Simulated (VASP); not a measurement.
# Co (Fd-3m) in VASP: notebook

The runs below take Co through single point, with RPBE.

Everything below comes from runs of VASP 6.6.1. Logs are shortened: lines on timing, memory, paths and dates and some standing lists are left out, and cuts for length are marked.

## (1) The cell of the first run

Symmetry: Fd-3m, No. 227, cubic system. The conventional cell has a = 4.906 Å, b = 4.906 Å, c = 4.906 Å, α = 90.00°, β = 90.00°, γ = 90.00°. Within 2.8 Å of Co (site symmetry -43m) lie 4 Co at 2.12 Å.

This isn't the form of Co at room conditions, which is hcp.

## (2) Single point, RPBE (14.76 Å³/atom)

Contents of INCAR:

```
SYSTEM = Co
PREC = Accurate ; ENCUT = 690
EDIFF = 1E-6 ; ISMEAR = -1
SIGMA = 0.1 ; LREAL = .False.
LASPH = .True. ; NELM = 120
ALGO = Normal ; ISIF = 2
LWAVE = .False. ; LCHARG = .True.
GGA = RP ; LELF = .True.
LVHAR = .True. ; NBANDS = 24
GGA_COMPAT = .False.
```

Contents of KPOINTS:

```
regular mesh
0
Gamma
  12 12 12
  0 0 0
```

Contents of POSCAR:

```
Co
1.0
    0.0000000000      2.4527638596      2.4527638596
    2.4527638596      0.0000000000      2.4527638596
    2.4527638596      2.4527638596      0.0000000000
Co
2
Direct
    0.1250000000      0.1250000000      0.1250000000
    0.8750000000      0.8750000000      0.8750000000
```

Potentials or basis: VASP PAW PBE potentials, release 64 (Co_sv).

On the command line:

```
$ cat potpaw_PBE.64/Co_sv/POTCAR > POTCAR
$ mpirun -np 1 vasp_std > vasp.out
```

OUTCAR:

```text
SYSTEM = Co
   PREC = Accurate
   ENCUT = 690
   EDIFF = 1E-6
   ISMEAR = -1
   LREAL = .False.
   LASPH = .True.
   NELM = 120
   ISIF = 2
   GGA = RP

 ion  position               nearest neighbor table
   1  0.125  0.125  0.125-   2 2.12   2 2.12   2 2.12   2 2.12
   2  0.875  0.875  0.875-   1 2.12   1 2.12   1 2.12   1 2.12

  LATTYP: Found a face centered cubic cell.
 ALAT       =     4.9055277192

  Lattice vectors:

 A1 = (   0.0000000000,   2.4527638596,   2.4527638596)
 A2 = (   2.4527638596,   0.0000000000,   2.4527638596)
 A3 = (   2.4527638596,   2.4527638596,   0.0000000000)

Analysis of symmetry for initial positions (statically):
=====================================================================
 Subroutine PRICEL returns:
 Original cell was already a primitive cell.

 Routine SETGRP: Setting up the symmetry group for a
 face centered cubic supercell.

 Subroutine GETGRP returns: Found 48 space group operations
 (whereof 12 operations were pure point group operations)
 out of a pool of 48 trial point group operations.

The static configuration has the point symmetry D_3d.
 The point group associated with its full space group is O_h .

Analysis of symmetry for dynamics (positions and initial velocities):
=====================================================================
 Subroutine PRICEL returns:
 Original cell was already a primitive cell.

 Routine SETGRP: Setting up the symmetry group for a
 face centered cubic supercell.

 Subroutine GETGRP returns: Found 48 space group operations
 (whereof 12 operations were pure point group operations)
 out of a pool of 48 trial point group operations.

The dynamic configuration has the point symmetry D_3d.
 The point group associated with its full space group is O_h .

 Subroutine INISYM returns: Found 48 space group operations
 (whereof 12 operations are pure point group operations),
 and found     1 'primitive' translations

----------------------------------------------------------------------------------------

                                     Primitive cell

  volume of cell :      29.5119

  direct lattice vectors                    reciprocal lattice vectors
     0.000000000  2.452763860  2.452763860    -0.203851666  0.203851666  0.203851666
     2.452763860  0.000000000  2.452763860     0.203851666 -0.203851666  0.203851666
     2.452763860  2.452763860  0.000000000     0.203851666  0.203851666 -0.203851666

  length of vectors
     3.468731916  3.468731916  3.468731916     0.353081443  0.353081443  0.353081443

  position of ions in fractional coordinates (direct lattice)
     0.125000000  0.125000000  0.125000000
     0.875000000  0.875000000  0.875000000

  ion indices of the primitive-cell ions
   primitive index   ion index
                 1           1
                 2           2

----------------------------------------------------------------------------------------

 KPOINTS: regular mesh

Automatic generation of k-mesh.
 Grid dimensions read from file:
 generate k-points for:   12   12   12

 Generating k-lattice:

  Cartesian coordinates                     Fractional coordinates (reciprocal lattice)
    -0.016987639  0.016987639  0.016987639     0.083333333  0.000000000  0.000000000
     0.016987639 -0.016987639  0.016987639     0.000000000  0.083333333  0.000000000
     0.016987639  0.016987639 -0.016987639     0.000000000  0.000000000  0.083333333

  Length of vectors
     0.029423454  0.029423454  0.029423454

  Shift w.r.t. Gamma in fractional coordinates (k-lattice)
     0.000000000  0.000000000  0.000000000

 Subroutine IBZKPT returns following result:
 ===========================================

 Found     72 irreducible k-points:

 Following reciprocal coordinates:
            Coordinates               Weight
  0.000000  0.000000  0.000000      1.000000
  0.083333  0.000000  0.000000      8.000000
  0.166667  0.000000  0.000000      8.000000
  0.250000  0.000000  0.000000      8.000000
  0.333333  0.000000  0.000000      8.000000
  0.416667  0.000000  0.000000      8.000000
[... 16 lines left out ...]
  0.500000  0.166667  0.000000     24.000000
 -0.416667  0.166667  0.000000     24.000000
 [... further k-points ...]
   k-points           NKPTS =     72   k-points in BZ     NKDIM =     72   number of bands    NBANDS=     24
   number of dos      NEDOS =    301   number of ions     NIONS =      2
   total plane-waves  NPLWV =  27000
   dimension x,y,z NGX =    30 NGY =   30 NGZ =   30
   dimension x,y,z NGXF=    60 NGYF=   60 NGZF=   60
   ions per type =               2
   NGX,Y,Z   is equivalent  to a cutoff of  14.38, 14.38, 14.38 a.u.
   NGXF,Y,Z  is equivalent  to a cutoff of  28.76, 28.76, 28.76 a.u.
 SYSTEM =  Co
   PREC   = accura    normal or accurate (medium, high low for compatibility)
   ISTART =      0    job   : 0-new  1-cont  2-samecut
   ICHARG =      2    charge: 1-file 2-atom 10-const
   ISPIN  =      1    spin polarized calculation?
   LNONCOLLINEAR =      F non collinear calculations
   LSORBIT =      F    spin-orbit coupling
   LASPH  =      T    aspherical Exc in radial PAW
   ENCUT  =  690.0 eV  50.71 Ry    7.12 a.u.   7.43  7.43  7.43*2*pi/ulx,y,z
   NELM   =    120;   NELMIN=  2; NELMDL= -5     # of ELM steps
   EDIFF  = 0.1E-05   stopping-criterion for ELM
   LREAL  =      F    real-space projection
[... 7 lines left out ...]
   TEBEG  =    0.0;   TEEND  =   0.0 temperature during run
   PSTRESS=    0.0 pullay stress
   NELECT =      34.0000    total number of electrons
   NUPDOWN=      -1.0000    fix difference up-down
   EMIN   =  10.00;   EMAX   =-10.00  energy-range for DOS
   EFERMI =   0.00;   METHOD = LEGACY
   ISMEAR =    -1;   SIGMA  =   0.10  broadening in eV -4-tet -1-fermi 0-gaus
   EFERMI_NEDOS =   21; number of points for ismear=-14 and -15
   IALGO  =     38    algorithm
   IMIX   =      4    mixing-type and parameters
     AMIX     =   0.40;   BMIX     =  1.00
     AMIX_MAG =   1.60;   BMIX_MAG =  1.00
  volume/ion in A,a.u.               =      14.76        99.58
  Fermi-wavevector in a.u.,A,eV,Ry     =   1.716203  3.243154 40.073971  2.945354
  Thomas-Fermi vector in A             =   2.793433
   LORBIT       =      0    0 simple, 1 ext, 2 COOP (PROOUT), +10 PAW based schemes
   GGA     = RP    functional components
   LHFCALC =     F    Hartree Fock is set to
   AEXX    =    0.0000 exact exchange contribution
   IVDW    =     0    specifies the selected vdW correction
   LEPSILON=     F    determine dielectric tensor
   LRPA    =     F    only Hartree local field effects (RPA)
 non-spin polarized calculation
  energy-cutoff  :      690.00
  volume of cell :       29.51
 maximum number of plane-waves:      1243
 NGX is ok and might be reduce to    30
   NGX = 15   NGY = 15   NGZ = 15

 number of electron      33.9999963 magnetization

 Free energy of the ion-electron system (eV)
  ---------------------------------------------------
  ext. energy  EPLUGINS =         0.00000000
  ---------------------------------------------------
  free energy    TOTEN  =       -10.54500806 eV

  energy without entropy =      -10.40582487  energy(sigma->0) =      -10.47541646

 E-fermi :   7.8499     XC(G=0): -11.6155

 val. band max:        7.8450893960   @ k =   0.3333   0.1667   0.0833
 cond. band min:       7.8714002710   @ k =  -0.1667   0.1667   0.0000
 fundamental gap:      0.0263108750
 Fermi energy:         7.8499398038

 k-point     1 :       0.0000    0.0000    0.0000
  band No.  band energies     occupation
      1     -87.6009      2.00000
      2     -87.3570      2.00000
      3     -50.9068      2.00000
      4     -50.9068      2.00000
      5     -50.9068      2.00000
      6     -50.4993      2.00000
[... 16 lines left out ...]
     23      21.4567      0.00000
     24      21.4567      0.00000

 k-point     2 :       0.0833    0.0000    0.0000
  band No.  band energies     occupation
      1     -87.5978      2.00000
      2     -87.3601      2.00000
      3     -50.9100      2.00000
      4     -50.9100      2.00000
      5     -50.9059      2.00000
      6     -50.5005      2.00000
[... 16 lines left out ...]
     23      22.2107      0.00000
     24      22.4972      0.00000

 k-point     3 :       0.1667    0.0000    0.0000
  band No.  band energies     occupation
      1     -87.5889      2.00000
      2     -87.3691      2.00000
      3     -50.9182      2.00000
      4     -50.9182      2.00000
      5     -50.9034      2.00000
      6     -50.5040      2.00000
[... 16 lines left out ...]
     23      21.7112      0.00000
     24      23.4732      0.00000

 k-point     4 :       0.2500    0.0000    0.0000
  band No.  band energies     occupation
      1     -87.5754      2.00000
      2     -87.3827      2.00000
      3     -50.9291      2.00000
      4     -50.9291      2.00000
      5     -50.9005      2.00000
      6     -50.5087      2.00000
[... 16 lines left out ...]
     23      21.1551      0.00000
     24      22.8307      0.00000

 k-point     5 :       0.3333    0.0000    0.0000
  band No.  band energies     occupation
      1     -87.5597      2.00000
      2     -87.3985      2.00000
      3     -50.9397      2.00000
      4     -50.9397      2.00000
      5     -50.8973      2.00000
      6     -50.5135      2.00000
[... 451 lines left out ...]
 k-point    22 :       0.4167    0.1667    0.0000
  band No.  band energies     occupation
      1     -87.5440      2.00000
      2     -87.4142      2.00000
      3     -50.9686      2.00000
      4     -50.9594      2.00000
      5     -50.8459      2.00000
      6     -50.5639      2.00000
[... 16 lines left out ...]
     23      19.0808      0.00000
     24      23.4978      0.00000

 k-point    23 :       0.5000    0.1667    0.0000
  band No.  band energies     occupation
      1     -87.5319      2.00000
      2     -87.4264      2.00000
      3     -50.9780      2.00000
      4     -50.9613      2.00000
      5     -50.8406      2.00000
      6     -50.5696      2.00000
[... 16 lines left out ...]
     23      19.1223      0.00000
     24      23.8782      0.00000

 k-point    24 :      -0.4167    0.1667    0.0000
  band No.  band energies     occupation
      1     -87.5302      2.00000
      2     -87.4281      2.00000
      3     -50.9815      2.00000
      4     -50.9577      2.00000
      5     -50.8421      2.00000
      6     -50.5679      2.00000
[... 16 lines left out ...]
     23      19.3312      0.00000
     24      23.3827      0.00000

 [... further k-points ...]

------------------------ aborting loop because EDIFF is reached ----------------------------------------

  FORCE on cell =-STRESS in cart. coord.  units (eV):
  Direction    XX          YY          ZZ          XY          YZ          ZX
  --------------------------------------------------------------------------------------
  -------------------------------------------------------------------------------------
  Total        0.8090729      0.8090729      0.8090729      0.0000000      0.0000000     -0.0000000
  in kB       43.9239126     43.9239126     43.9239126      0.0000000      0.0000000     -0.0000000
  external PRESSURE =      43.9239126 kB  Pullay stress =       0.0000000 kB

 VOLUME and BASIS-vectors are now :
 -----------------------------------------------------------------------------
  energy-cutoff  :      690.00
  volume of cell :       29.51
      direct lattice vectors                 reciprocal lattice vectors
     0.000000000  2.452763860  2.452763860    -0.203851666  0.203851666  0.203851666
     2.452763860  0.000000000  2.452763860     0.203851666 -0.203851666  0.203851666
     2.452763860  2.452763860  0.000000000     0.203851666  0.203851666 -0.203851666

 POSITION                                       TOTAL-FORCE (eV/Angst)
 -----------------------------------------------------------------------------------
      0.61319      0.61319      0.61319         0.000000     -0.000000     -0.000000
      4.29234      4.29234      4.29234        -0.000000      0.000000      0.000000
 -----------------------------------------------------------------------------------
    total drift:                               -0.000000      0.000000      0.000000

  FREE ENERGIE OF THE ION-ELECTRON SYSTEM (eV)
  ---------------------------------------------------
  free  energy   TOTEN  =       -10.5450080563 eV

  energy  without entropy=      -10.4058248702  energy(sigma->0) =      -10.47541646
```

Run time: 35 s. Hardware: 1 thread of Intel Xeon 6975P-C (Granite Rapids), shared host; peak memory 0.19 GiB.

Results:

```yaml
Free_energy: -10.5450 eV
Pressure: 4.4 GPa
Band_gap_on_the_k_mesh: zero (bands 17 and 18 overlap by 0.75 eV)
```

Levels at points of the mesh, in eV from the Fermi level:
| k point | band 14 | band 15 | band 16 | band 17 | band 18 | band 19 | band 20 | band 21 |
| --- | --- | --- | --- | --- | --- | --- | --- | --- |
| (0.00, 0.00, 0.00) | -2.89 | -1.05 | -1.05 | -1.05 | 0.30 | 0.30 | 13.32 | 13.32 |
| (0.50, 0.00, 0.00) | -2.90 | -1.56 | -0.59 | -0.59 | 0.10 | 0.10 | 1.50 | 9.78 |
| (0.50, 0.50, 0.00) | -2.04 | -1.34 | -1.34 | 0.27 | 0.27 | 1.87 | 1.87 | 4.88 |

Caveat: the cell stands under pressure; the PAW data sets were made with another functional, which shifts forces and pressure a little; the run has no spin polarisation. Spin polarisation is off, so any magnetic state and its effect on volume and gap are missing.

## (3) Single point, RPBE (13.53 Å³/atom)

This run uses another cell than the first one, of 13.53 Å³/atom.

Contents of INCAR:

```
SYSTEM = Co
PREC = Accurate
ENCUT = 690
EDIFF = 1E-6
ISMEAR = -1
SIGMA = 0.1
LREAL = .False.
LASPH = .True.
NELM = 120
ALGO = Normal
ISIF = 2
LWAVE = .False.
LCHARG = .False.
GGA = RP
NBANDS = 24
GGA_COMPAT = .False.
```

Contents of KPOINTS:

```
Automatic mesh
0
Gamma
  12 12 12
  0 0 0
```

Contents of POSCAR:

```
Co
1.0
    0.0000000000      2.3826461609      2.3826461609
    2.3826461609      0.0000000000      2.3826461609
    2.3826461609      2.3826461609      0.0000000000
Co
2
Direct
    0.1250000000      0.1250000000      0.1250000000
    0.8750000000      0.8750000000      0.8750000000
```

Potentials or basis: VASP PAW PBE potentials, release 64 (Co_sv).

On the command line:

```
$ cat potpaw_PBE.64/Co_sv/POTCAR > POTCAR
$ mpirun -np 1 vasp_std > vasp.out
```

Run time: 62 s. Hardware: 1 thread of Intel Xeon Platinum 8375C at 2.90GHz (Ice Lake), shared host; peak memory 0.19 GiB.

It converged, with:

```
Free energy            : -10.3563 eV
Pressure               : 19.2 GPa
Band gap on the k mesh : zero (bands 17 and 18 overlap by 0.86 eV)
```

Levels at points of the mesh, in eV from the Fermi level:
```
           k point  band 14  band 15  band 16  band 17  band 18  band 19  band 20  band 21
(0.00, 0.00, 0.00)    -3.22    -1.18    -1.18    -1.18     0.35     0.35    14.18    14.18
(0.50, 0.00, 0.00)    -3.23    -1.74    -0.66    -0.66     0.12     0.12     1.69    10.47
(0.50, 0.50, 0.00)    -2.16    -1.52    -1.52     0.31     0.31     2.03     2.03     5.10
```

Caveat: the cell stands under pressure; the PAW data sets were made with another functional, which shifts forces and pressure a little; the run has no spin polarisation. Spin polarisation is off, so any magnetic state and its effect on volume and gap are missing.

The gap in the log of VASP goes by the Fermi energy; the results here count the filled bands.